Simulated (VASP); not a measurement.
Crystal: FePt.

```
Pt Fe
1.0
     2.72350    0.00000    0.00000
     0.00000    2.72350    0.00000
     0.00000    0.00000    3.72000
Pt Fe
1 1
Direct
  0.50000 0.50000 0.50000
  0.00000 0.00000 0.00000
```

Base run:

```yaml
Program: VASP 6.6.1
Functional: PBE
Potentials_or_basis: VASP PAW PBE potentials, release 64 (Pt_sv_GW, Fe_sv)
Cutoff: 690 eV
k_mesh: 8 × 8 × 6
Occupations: fermi-dirac, width 0.05 eV
Spin: collinear spin, ferromagnetic start
Starting_moments: "[0.0, 3.0] μB"
Fixed_moment: 3 μB
```

Its results: pressure 0.3 GPa; site moments Pt +0.24; Fe +2.68 μB.

Question: The run is repeated on the same cell with these changes: fixed moment from 3 μB to 1.5 μB; moments at the start from [0.0, 3.0] to [0.0, 1.5]. What comes out?

Answer: Pressure -9.0 GPa; site moments Pt -0.03; Fe +1.50 μB.

Caveats: the total moment is fixed, so each spin has its own Fermi level and the state may be an excited one; the stress differs along the axes, from -11 to -5 GPa (at least some runs).

Run times: of two timed runs behind this (PBE single point; inputs of 2 atoms), the shorter needed 45 s of wall time and the longer 3.3 min, on one MPI rank of Intel Xeon 6975P-C (Granite Rapids) or Intel Xeon Platinum 8259CL (Skylake/Cascade Lake). The hosts were shared with other jobs, which can slow a run.
